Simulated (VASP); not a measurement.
# SnSe2 (P-3m1) in VASP: a series of runs

SnSe2 is run at these levels: PBE+D3(BJ); tasks: single point.

Everything below comes from runs of VASP 6.6.1. Logs are shortened: lines on timing, memory, paths and dates and some standing lists are left out, and cuts for length are marked.

### 1 The cell of the first run

It takes space group P-3m1 (No. 164, trigonal). Conventional cell: a = 3.888 Å, b = 3.888 Å, c = 7.308 Å, α = 90.00°, β = 90.00°, γ = 120.00°. Sn (site symmetry -3m) has 6 Se at 2.97 Å and 6 Sn at 3.89 Å within 3.9 Å. Within 3.9 Å of Se (site symmetry 3m) lie 3 Sn at 2.97 Å and 6 Se at 3.89 Å.

### 2 Single point, PBE+D3(BJ)

File INCAR:

```
PREC = Accurate ; ENCUT = 500
EDIFF = 1E-6 ; ISMEAR = 0
SIGMA = 0.03 ; LREAL = False
LASPH = True ; NELM = 120
ALGO = Normal ; ISIF = 2
LWAVE = False ; LCHARG = False
GGA = PE ; IVDW = 12
NBANDS = 20 ; GGA_COMPAT = False
```

File KPOINTS:

```
Automatic mesh
0
Gamma
  12 12 6
```

File POSCAR:

```
SnSe2
1.0
    3.8880000000      0.0000000000      0.0000000000
   -1.9440000000      3.3671067699      0.0000000000
    0.0000000000      0.0000000000      7.3081000000
Sn Se
1 2
Direct
    0.0000000000      0.0000000000      0.0000000000
    0.3333333333      0.6666666667      0.2651331237
    0.6666666667      0.3333333333      0.7348668763
```

Potentials or basis: VASP PAW PBE potentials, release 64 (Sn_d, Se).

Launch:

```sh
cat potpaw_PBE.64/Sn_d/POTCAR potpaw_PBE.64/Se/POTCAR > POTCAR
mpirun -np 1 vasp_std > vasp.out
```

OUTCAR:

```text
PREC = Accurate
   ENCUT = 500
   EDIFF = 1E-6
   ISMEAR = 0
   LREAL = False
   LASPH = True
   NELM = 120
   ISIF = 2
   GGA = PE
   IVDW = 12
 IVDW          = 12

 ion  position               nearest neighbor table
   1  0.000  0.000  0.000-   2 2.97   3 2.97   2 2.97   3 2.97   3 2.97   2 2.97
   2  0.333  0.667  0.265-   1 2.97   1 2.97   1 2.97
   3  0.667  0.333  0.735-   1 2.97   1 2.97   1 2.97

  LATTYP: Found a hexagonal cell.
 ALAT       =     3.8880000000
 C/A-ratio  =     1.8796553498

  Lattice vectors:

 A1 = (   3.8880000000,   0.0000000000,   0.0000000000)
 A2 = (  -1.9440000000,   3.3671067699,   0.0000000000)
 A3 = (   0.0000000000,   0.0000000000,   7.3081000000)

Analysis of symmetry for initial positions (statically):
=====================================================================
 Subroutine PRICEL returns:
 Original cell was already a primitive cell.

 Routine SETGRP: Setting up the symmetry group for a
 hexagonal supercell.

 Subroutine GETGRP returns: Found 12 space group operations
 (whereof 12 operations were pure point group operations)
 out of a pool of 24 trial point group operations.

The static configuration has the point symmetry D_3d.

Analysis of symmetry for dynamics (positions and initial velocities):
=====================================================================
 Subroutine PRICEL returns:
 Original cell was already a primitive cell.

 Routine SETGRP: Setting up the symmetry group for a
 hexagonal supercell.

 Subroutine GETGRP returns: Found 12 space group operations
 (whereof 12 operations were pure point group operations)
 out of a pool of 24 trial point group operations.

The dynamic configuration has the point symmetry D_3d.

 Subroutine INISYM returns: Found 12 space group operations
 (whereof 12 operations are pure point group operations),
 and found     1 'primitive' translations

----------------------------------------------------------------------------------------

                                     Primitive cell

  volume of cell :      95.6726

  direct lattice vectors                    reciprocal lattice vectors
     3.888000000  0.000000000  0.000000000     0.257201646  0.148495440  0.000000000
    -1.944000000  3.367106770  0.000000000     0.000000000  0.296990879  0.000000000
     0.000000000  0.000000000  7.308100000     0.000000000  0.000000000  0.136834471

  length of vectors
     3.888000000  3.888000000  7.308100000     0.296990879  0.296990879  0.136834471

  position of ions in fractional coordinates (direct lattice)
     0.000000000  0.000000000  0.000000000
     0.333333333  0.666666667  0.265133124
     0.666666667  0.333333333  0.734866876

  ion indices of the primitive-cell ions
   primitive index   ion index
                 1           1
                 2           2
                 3           3

----------------------------------------------------------------------------------------

 KPOINTS: Automatic mesh

Automatic generation of k-mesh.
 Grid dimensions read from file:
 generate k-points for:   12   12    6

 Generating k-lattice:

  Cartesian coordinates                     Fractional coordinates (reciprocal lattice)
     0.021433471  0.012374620  0.000000000     0.083333333  0.000000000  0.000000000
     0.000000000  0.024749240  0.000000000     0.000000000  0.083333333  0.000000000
     0.000000000  0.000000000  0.022805745     0.000000000  0.000000000  0.166666667

  Length of vectors
     0.024749240  0.024749240  0.022805745

  Shift w.r.t. Gamma in fractional coordinates (k-lattice)
     0.000000000  0.000000000  0.000000000

 Subroutine IBZKPT returns following result:
 ===========================================

 Found    100 irreducible k-points:

 Following reciprocal coordinates:
            Coordinates               Weight
  0.000000  0.000000  0.000000      1.000000
  0.083333  0.000000  0.000000      6.000000
  0.166667 -0.000000  0.000000      6.000000
  0.250000 -0.000000  0.000000      6.000000
  0.333333 -0.000000  0.000000      6.000000
  0.416667  0.000000  0.000000      6.000000
[... 16 lines left out ...]
  0.166667 -0.000000  0.166667      6.000000
  0.000000  0.166667  0.166667      6.000000
 [... further k-points ...]
   k-points           NKPTS =    100   k-points in BZ     NKDIM =    100   number of bands    NBANDS=     20
   number of dos      NEDOS =    301   number of ions     NIONS =      3
   total plane-waves  NPLWV =  42336
   dimension x,y,z NGX =    28 NGY =   28 NGZ =   54
   dimension x,y,z NGXF=    56 NGYF=   56 NGZF=  108
   ions per type =               1   2
   NGX,Y,Z   is equivalent  to a cutoff of  11.97, 11.97, 12.28 a.u.
   NGXF,Y,Z  is equivalent  to a cutoff of  23.94, 23.94, 24.57 a.u.
 SYSTEM =  unknown system
   PREC   = accura    normal or accurate (medium, high low for compatibility)
   ISTART =      0    job   : 0-new  1-cont  2-samecut
   ICHARG =      2    charge: 1-file 2-atom 10-const
   ISPIN  =      1    spin polarized calculation?
   LNONCOLLINEAR =      F non collinear calculations
   LSORBIT =      F    spin-orbit coupling
   LASPH  =      T    aspherical Exc in radial PAW
   ENCUT  =  500.0 eV  36.75 Ry    6.06 a.u.   7.09  7.09 13.32*2*pi/ulx,y,z
   NELM   =    120;   NELMIN=  2; NELMDL= -5     # of ELM steps
   EDIFF  = 0.1E-05   stopping-criterion for ELM
   LREAL  =      F    real-space projection
   EDIFFG = 0.1E-04   stopping-criterion for IOM
   NSW    =      0    number of steps for IOM
   IBRION =     -1    ionic relax: 0-MD 1-quasi-New 2-CG
   NFREE  =      0    steps in history (QN), initial steepest desc. (CG)
   ISIF   =      2    stress and relaxation
   ISYM   =      2    0-nonsym 1-usesym 2-fastsym
   POTIM  = 0.5000    time-step for ionic-motion
   TEBEG  =    0.0;   TEEND  =   0.0 temperature during run
   PSTRESS=    0.0 pullay stress
   NELECT =      26.0000    total number of electrons
   NUPDOWN=      -1.0000    fix difference up-down
   EMIN   =  10.00;   EMAX   =-10.00  energy-range for DOS
   EFERMI =   0.00;   METHOD = LEGACY
   ISMEAR =     0;   SIGMA  =   0.03  broadening in eV -4-tet -1-fermi 0-gaus
   EFERMI_NEDOS =   21; number of points for ismear=-14 and -15
   IALGO  =     38    algorithm
   IMIX   =      4    mixing-type and parameters
     AMIX     =   0.40;   BMIX     =  1.00
     AMIX_MAG =   1.60;   BMIX_MAG =  1.00
  volume/ion in A,a.u.               =      31.89       215.21
  Fermi-wavevector in a.u.,A,eV,Ry     =   1.060401  2.003867 15.299071  1.124450
  Thomas-Fermi vector in A             =   2.195781
   LORBIT       =      0    0 simple, 1 ext, 2 COOP (PROOUT), +10 PAW based schemes
   GGA     = PE    functional components
   LHFCALC =     F    Hartree Fock is set to
   AEXX    =    0.0000 exact exchange contribution
   IVDW    =    12    specifies the selected vdW correction
   LEPSILON=     F    determine dielectric tensor
   LRPA    =     F    only Hartree local field effects (RPA)
 non-spin polarized calculation
 Gauss-broadening in eV      SIGMA  =   0.03
  energy-cutoff  :      500.00
  volume of cell :       95.67
 maximum number of plane-waves:      2460
   NGX = 15   NGY = 15   NGZ = 27

 number of electron      26.0000014 magnetization

 Free energy of the ion-electron system (eV)
  ---------------------------------------------------
  ext. energy  EPLUGINS =         0.00000000
  ---------------------------------------------------
  free energy    TOTEN  =       -11.04170186 eV

  energy without entropy =      -11.04103737  energy(sigma->0) =      -11.04136962

 E-fermi :   2.4690     XC(G=0):  -8.6043

 val. band max:        2.4679360914   @ k =   0.0000   0.0833   0.3333
 cond. band min:       2.4727429463   @ k =   0.0000   0.0833   0.1667
 fundamental gap:      0.0048068549
 Fermi energy:         2.4689943052

 k-point     1 :       0.0000    0.0000    0.0000
  band No.  band energies     occupation
      1     -18.9652      2.00000
      2     -18.9652      2.00000
      3     -18.9069      2.00000
      4     -18.8999      2.00000
      5     -18.8999      2.00000
      6     -10.3645      2.00000
[... 12 lines left out ...]
     19      10.3230      0.00000
     20      11.4743      0.00000

 k-point     2 :       0.0833    0.0000    0.0000
  band No.  band energies     occupation
      1     -18.9656      2.00000
      2     -18.9629      2.00000
      3     -18.9055      2.00000
      4     -18.9016      2.00000
      5     -18.9002      2.00000
      6     -10.3135      2.00000
[... 12 lines left out ...]
     19      10.6156      0.00000
     20      10.6733      0.00000

 k-point     3 :       0.1667   -0.0000    0.0000
  band No.  band energies     occupation
      1     -18.9669      2.00000
      2     -18.9565      2.00000
      3     -18.9061      2.00000
      4     -18.9019      2.00000
      5     -18.9011      2.00000
      6     -10.1667      2.00000
[... 12 lines left out ...]
     19      10.4799      0.00000
     20      10.8205      0.00000

 k-point     4 :       0.2500   -0.0000    0.0000
  band No.  band energies     occupation
      1     -18.9691      2.00000
      2     -18.9477      2.00000
      3     -18.9122      2.00000
      4     -18.9023      2.00000
      5     -18.8966      2.00000
      6      -9.9441      2.00000
[... 12 lines left out ...]
     19      10.6713      0.00000
     20      11.1561      0.00000

 k-point     5 :       0.3333   -0.0000    0.0000
  band No.  band energies     occupation
      1     -18.9717      2.00000
      2     -18.9389      2.00000
      3     -18.9181      2.00000
      4     -18.9035      2.00000
      5     -18.8911      2.00000
      6      -9.6842      2.00000
[... 12 lines left out ...]
     19      10.5734      0.00000
     20      11.8444      0.00000
[... 353 lines left out ...]
      6     -10.2885      2.00000
[... 12 lines left out ...]
     19      10.4507      0.00000
     20      10.8990      0.00000

 k-point    22 :       0.0000    0.0833    0.1667
  band No.  band energies     occupation
      1     -18.9656      2.00000
      2     -18.9629      2.00000
      3     -18.9055      2.00000
      4     -18.9016      2.00000
      5     -18.9002      2.00000
      6     -10.2885      2.00000
[... 12 lines left out ...]
     19      10.3639      0.00000
     20      10.8535      0.00000

 k-point    23 :       0.1667   -0.0000    0.1667
  band No.  band energies     occupation
      1     -18.9669      2.00000
      2     -18.9565      2.00000
      3     -18.9061      2.00000
      4     -18.9019      2.00000
      5     -18.9011      2.00000
      6     -10.1425      2.00000
[... 12 lines left out ...]
     19      10.6481      0.00000
     20      10.8848      0.00000

 k-point    24 :       0.0000    0.1667    0.1667
  band No.  band energies     occupation
      1     -18.9669      2.00000
      2     -18.9565      2.00000
      3     -18.9061      2.00000
      4     -18.9019      2.00000
      5     -18.9011      2.00000
      6     -10.1428      2.00000
[... 12 lines left out ...]
     19      10.2313      0.00000
     20      10.4500      0.00000

 [... further k-points ...]

------------------------ aborting loop because EDIFF is reached ----------------------------------------

 Edisp (eV)   -0.86793

 E8    (eV) :    -0.3804

  FORCE on cell =-STRESS in cart. coord.  units (eV):
  Direction    XX          YY          ZZ          XY          YZ          ZX
  --------------------------------------------------------------------------------------
  -------------------------------------------------------------------------------------
  Total      -2.90239    -2.90239    -8.75383    -0.00000    -0.00000     0.00000
  in kB     -48.60472   -48.60472  -146.59571    -0.00000    -0.00000     0.00000
  external pressure =      -81.27 kB  Pullay stress =        0.00 kB

 VOLUME and BASIS-vectors are now :
 -----------------------------------------------------------------------------
  energy-cutoff  :      500.00
  volume of cell :       95.67
      direct lattice vectors                 reciprocal lattice vectors
     3.888000000  0.000000000  0.000000000     0.257201646  0.148495440  0.000000000
    -1.944000000  3.367106770  0.000000000     0.000000000  0.296990879  0.000000000
     0.000000000  0.000000000  7.308100000     0.000000000  0.000000000  0.136834471

 POSITION                                       TOTAL-FORCE (eV/Angst)
 -----------------------------------------------------------------------------------
      0.00000      0.00000      0.00000         0.000000      0.000000      0.000000
     -0.00000      2.24474      1.93762        -0.000000      0.000000     -1.936945
      1.94400      1.12237      5.37048         0.000000     -0.000000      1.936945
 -----------------------------------------------------------------------------------
    total drift:                               -0.000000      0.000000      0.000000

  FREE ENERGIE OF THE ION-ELECTRON SYSTEM (eV)
  ---------------------------------------------------
  free  energy   TOTEN  =       -11.9096354845 eV

  energy  without entropy=      -11.9089709991  energy(sigma->0) =      -11.90930324
```

It took 73 s on 1 thread of Intel Xeon 6975P-C (Granite Rapids), shared host; peak memory 0.31 GiB.

What came out:

```yaml
Free_energy: -11.9096 eV
Pressure: -8.1 GPa
Largest_force: 1.937 eV/Å
Band_gap_on_the_k_mesh: zero (band 13 reaches 2.57 eV, above the bottom of band 14 at 2.02 eV)
Dispersion_energy_per_atom: -0.289 eV
```

Forces in eV/Å, atoms in the order of the input:
```
Sn   0.000  0.000  0.000
Se   0.000  0.000 -1.937
Se   0.000  0.000  1.937
```

Caveat: spin-orbit coupling is left out, which moves the levels of the heavy elements; forces of over 1 eV/Å act on the atoms, so gaps and moduli don't describe the material at rest.

(Continued in part 2 of 2.)
